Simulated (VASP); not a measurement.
# BN (P6_3/mmc) in VASP: a series of runs, part 2 of 2

VASP 6.6.1. Earlier steps stand in the parts before.

## 5. Single point, PBE+D4 (8.65 Å³/atom)

This run uses another cell than the first one, of 8.65 Å³/atom.

File INCAR:

```
ALGO = Normal ; EDIFF = 1E-6
ENCUT = 600 ; GGA = PE
GGA_COMPAT = F ; ISIF = 2
ISMEAR = 0 ; IVDW = 13
LASPH = T ; LCHARG = F
LREAL = F ; LWAVE = F
NBANDS = 16 ; NELM = 120
PREC = Accurate ; SIGMA = 0.02
```

File KPOINTS:

```
k-points
0
Gamma
  12 12 4
```

File POSCAR:

```
BN
1.0
    2.5044804535      0.0000000000      0.0000000000
   -1.2522402267      2.1689436960      0.0000000000
    0.0000000000      0.0000000000      6.3686059052
B N
2 2
Direct
    0.3333333333      0.6666666667      0.2500000000
    0.6666666667      0.3333333333      0.7500000000
    0.3333333333      0.6666666667      0.7500000000
    0.6666666667      0.3333333333      0.2500000000
```

Potentials or basis: VASP PAW PBE potentials, release 64 (B, N).

On the command line:

```
$ cat potpaw_PBE.64/B/POTCAR potpaw_PBE.64/N/POTCAR > POTCAR
$ mpirun -np 1 vasp_std > vasp.out
```

OUTCAR:

```text
EDIFF = 1E-6
   ENCUT = 600
   GGA = PE
   ISIF = 2
   ISMEAR = 0
   IVDW = 13
   LASPH = T
   LREAL = F
   NELM = 120
   PREC = Accurate

 ion  position               nearest neighbor table
   1  0.333  0.667  0.250-   4 1.45   4 1.45   4 1.45
   2  0.667  0.333  0.750-   3 1.45   3 1.45   3 1.45
   3  0.333  0.667  0.750-   2 1.45   2 1.45   2 1.45
   4  0.667  0.333  0.250-   1 1.45   1 1.45   1 1.45

  LATTYP: Found a hexagonal cell.
 ALAT       =     2.5044804535
 C/A-ratio  =     2.5428850508

  Lattice vectors:

 A1 = (   2.5044804535,   0.0000000000,   0.0000000000)
 A2 = (  -1.2522402267,   2.1689436960,   0.0000000000)
 A3 = (   0.0000000000,   0.0000000000,   6.3686059052)

Analysis of symmetry for initial positions (statically):
=====================================================================
 Subroutine PRICEL returns:
 Original cell was already a primitive cell.

 Routine SETGRP: Setting up the symmetry group for a
 hexagonal supercell.

 Subroutine GETGRP returns: Found 24 space group operations
 (whereof 12 operations were pure point group operations)
 out of a pool of 24 trial point group operations.

The static configuration has the point symmetry D_3d.
 The point group associated with its full space group is D_6h.

Analysis of symmetry for dynamics (positions and initial velocities):
=====================================================================
 Subroutine PRICEL returns:
 Original cell was already a primitive cell.

 Routine SETGRP: Setting up the symmetry group for a
 hexagonal supercell.

 Subroutine GETGRP returns: Found 24 space group operations
 (whereof 12 operations were pure point group operations)
 out of a pool of 24 trial point group operations.

The dynamic configuration has the point symmetry D_3d.
 The point group associated with its full space group is D_6h.

 Subroutine INISYM returns: Found 24 space group operations
 (whereof 12 operations are pure point group operations),
 and found     1 'primitive' translations

----------------------------------------------------------------------------------------

                                     Primitive cell

  volume of cell :      34.5948

  direct lattice vectors                    reciprocal lattice vectors
     2.504480453  0.000000000  0.000000000     0.399284410  0.230526962  0.000000000
    -1.252240227  2.168943696  0.000000000     0.000000000  0.461053923  0.000000000
     0.000000000  0.000000000  6.368605905     0.000000000  0.000000000  0.157020236

  length of vectors
     2.504480453  2.504480453  6.368605905     0.461053923  0.461053923  0.157020236

  position of ions in fractional coordinates (direct lattice)
     0.333333333  0.666666667  0.250000000
     0.666666667  0.333333333  0.750000000
     0.333333333  0.666666667  0.750000000
     0.666666667  0.333333333  0.250000000

  ion indices of the primitive-cell ions
   primitive index   ion index
                 1           1
                 2           2
                 3           3
                 4           4
[... 23 lines left out ...]
 ===========================================

 Found     57 irreducible k-points:

 Following reciprocal coordinates:
            Coordinates               Weight
  0.000000  0.000000  0.000000      1.000000
  0.083333  0.000000  0.000000      6.000000
  0.166667  0.000000  0.000000      6.000000
  0.250000  0.000000  0.000000      6.000000
  0.333333  0.000000  0.000000      6.000000
  0.416667  0.000000  0.000000      6.000000
[... 16 lines left out ...]
  0.250000  0.000000  0.250000     12.000000
  0.333333  0.000000  0.250000     12.000000
 [... further k-points ...]
   k-points           NKPTS =     57   k-points in BZ     NKDIM =     57   number of bands    NBANDS=     16
   number of dos      NEDOS =    301   number of ions     NIONS =      4
   total plane-waves  NPLWV =  21600
   dimension x,y,z NGX =    20 NGY =   20 NGZ =   54
   dimension x,y,z NGXF=    40 NGYF=   40 NGZF=  108
   ions per type =               2   2
   NGX,Y,Z   is equivalent  to a cutoff of  13.28, 13.28, 14.10 a.u.
   NGXF,Y,Z  is equivalent  to a cutoff of  26.55, 26.55, 28.19 a.u.
 SYSTEM =  unknown system
   PREC   = accura    normal or accurate (medium, high low for compatibility)
   ISTART =      0    job   : 0-new  1-cont  2-samecut
   ICHARG =      2    charge: 1-file 2-atom 10-const
   ISPIN  =      1    spin polarized calculation?
   LNONCOLLINEAR =      F non collinear calculations
   LSORBIT =      F    spin-orbit coupling
   LASPH  =      T    aspherical Exc in radial PAW
   ENCUT  =  600.0 eV  44.10 Ry    6.64 a.u.   5.00  5.00 12.72*2*pi/ulx,y,z
   NELM   =    120;   NELMIN=  2; NELMDL= -5     # of ELM steps
   EDIFF  = 0.1E-05   stopping-criterion for ELM
   LREAL  =      F    real-space projection
   EDIFFG = 0.1E-04   stopping-criterion for IOM
   NSW    =      0    number of steps for IOM
   IBRION =     -1    ionic relax: 0-MD 1-quasi-New 2-CG
   NFREE  =      0    steps in history (QN), initial steepest desc. (CG)
   ISIF   =      2    stress and relaxation
   ISYM   =      2    0-nonsym 1-usesym 2-fastsym
   POTIM  = 0.5000    time-step for ionic-motion
   TEBEG  =    0.0;   TEEND  =   0.0 temperature during run
   PSTRESS=    0.0 pullay stress
   NELECT =      16.0000    total number of electrons
   NUPDOWN=      -1.0000    fix difference up-down
   EMIN   =  10.00;   EMAX   =-10.00  energy-range for DOS
   EFERMI =   0.00;   METHOD = LEGACY
   ISMEAR =     0;   SIGMA  =   0.02  broadening in eV -4-tet -1-fermi 0-gaus
   EFERMI_NEDOS =   21; number of points for ismear=-14 and -15
   IALGO  =     38    algorithm
   IMIX   =      4    mixing-type and parameters
     AMIX     =   0.40;   BMIX     =  1.00
     AMIX_MAG =   1.60;   BMIX_MAG =  1.00
  volume/ion in A,a.u.               =       8.65        58.36
  Fermi-wavevector in a.u.,A,eV,Ry     =   1.266032  2.392454 21.807926  1.602837
  Thomas-Fermi vector in A             =   2.399254
   LORBIT       =      0    0 simple, 1 ext, 2 COOP (PROOUT), +10 PAW based schemes
   GGA     = PE    functional components
   LHFCALC =     F    Hartree Fock is set to
   AEXX    =    0.0000 exact exchange contribution
   IVDW    =    13    specifies the selected vdW correction
   LEPSILON=     F    determine dielectric tensor
   LRPA    =     F    only Hartree local field effects (RPA)
 non-spin polarized calculation
 Gauss-broadening in eV      SIGMA  =   0.02
  energy-cutoff  :      600.00
  volume of cell :       34.59
 maximum number of plane-waves:      1179
 NGX is ok and might be reduce to    20

 number of electron      16.0000000 magnetization

 Free energy of the ion-electron system (eV)
  ---------------------------------------------------
  ext. energy  EPLUGINS =         0.00000000
  ---------------------------------------------------
  free energy    TOTEN  =       -35.12477918 eV

  energy without entropy =      -35.12477918  energy(sigma->0) =      -35.12477918

 E-fermi :   2.8225     XC(G=0): -10.3454

 val. band max:        2.6562624879   @ k =   0.3333   0.2500   0.0000
 cond. band min:       6.8350678811   @ k =   0.5000   0.0000   0.0000
 fundamental gap:      4.1788053932
 Fermi energy:         2.8224521043

 k-point     1 :       0.0000    0.0000    0.0000
  band No.  band energies     occupation
      1     -15.2330      2.00000
      2     -14.8313      2.00000
      3      -3.7924      2.00000
      4      -1.2022      2.00000
      5       1.2800      2.00000
      6       1.2800      2.00000
[... 433 lines left out ...]
      3      -4.2845      2.00000
      4      -4.1982      2.00000
      5      -0.9692      2.00000
      6      -0.9051      2.00000
[... 8 lines left out ...]
     15      19.6463      0.00000
     16      21.1934      0.00000

 [... further k-points ...]

------------------------ aborting loop because EDIFF is reached ----------------------------------------

  DFT-D4 for vdW energy calculation

  Edisp (eV):   -0.67372

  FORCE on cell =-STRESS in cart. coord.  units (eV):
  Direction    XX          YY          ZZ          XY          YZ          ZX
  --------------------------------------------------------------------------------------
  -------------------------------------------------------------------------------------
  Total       0.23659     0.23659     0.18563     0.00000     0.00000     0.00000
  in kB      10.95697    10.95697     8.59690     0.00000     0.00000     0.00000
  external pressure =       10.17 kB  Pullay stress =        0.00 kB

 VOLUME and BASIS-vectors are now :
 -----------------------------------------------------------------------------
  energy-cutoff  :      600.00
  volume of cell :       34.59
      direct lattice vectors                 reciprocal lattice vectors
     2.504480453  0.000000000  0.000000000     0.399284410  0.230526962  0.000000000
    -1.252240227  2.168943696  0.000000000     0.000000000  0.461053923  0.000000000
     0.000000000  0.000000000  6.368605905     0.000000000  0.000000000  0.157020236

 POSITION                                       TOTAL-FORCE (eV/Angst)
 -----------------------------------------------------------------------------------
     -0.00000      1.44596      1.59215         0.000000      0.000000      0.000000
      1.25224      0.72298      4.77645         0.000000      0.000000      0.000000
     -0.00000      1.44596      4.77645        -0.000000      0.000000      0.000000
      1.25224      0.72298      1.59215         0.000000     -0.000000      0.000000
 -----------------------------------------------------------------------------------
    total drift:                               -0.000000      0.000000      0.000000

  FREE ENERGIE OF THE ION-ELECTRON SYSTEM (eV)
  ---------------------------------------------------
  free  energy   TOTEN  =       -35.7985029046 eV

  energy  without entropy=      -35.7985029046  energy(sigma->0) =      -35.79850290
```

It took 25 s on 1 thread of Intel Xeon 8481C, shared host; peak memory 0.17 GiB.

What came out:

```yaml
Free_energy: -35.7985 eV
Pressure: 1.0 GPa
Band_gap_on_the_k_mesh: 4.18 eV (least direct gap 4.55 eV)
Dispersion_energy_per_atom: -0.168 eV
```

Stress tensor (GPa, compression positive):
```
1.10 0.00 0.00
0.00 1.10 0.00
0.00 0.00 0.86
```

## 6. Overview

| task | cell | gap on the mesh (eV) | pressure (GPa) |
| --- | --- | --- | --- |
| single point | a = 2.511, b = 2.511, c = 7.117 Å, angles 90.0, 90.0, 120.0°, 4 atoms | 4.36 | -1.7 |
| relaxation of shape and atoms at fixed volume | relaxed from a = 2.478, b = 2.478, c = 6.302 Å, angles 90.0, 90.0, 120.0°, 4 atoms | 4.13 | 2.3 |
| relaxation of shape and atoms at fixed volume | relaxed from a = 2.482, b = 2.482, c = 6.486 Å, angles 90.0, 90.0, 120.0°, 4 atoms | 4.18 | 0.8 |
| single point | a = 2.504, b = 2.504, c = 6.369 Å, angles 90.0, 90.0, 120.0°, 4 atoms | 4.18 | 1.0 |

Alike in all rows: level PBE+D4; potentials or basis VASP PAW PBE potentials, release 64 (B, N); no spin polarisation; k mesh 12 × 12 × 4; cutoff (eV) 600; smearing gaussian 0.02 eV.

Absolute energies hang on the potentials; compare differences alone.
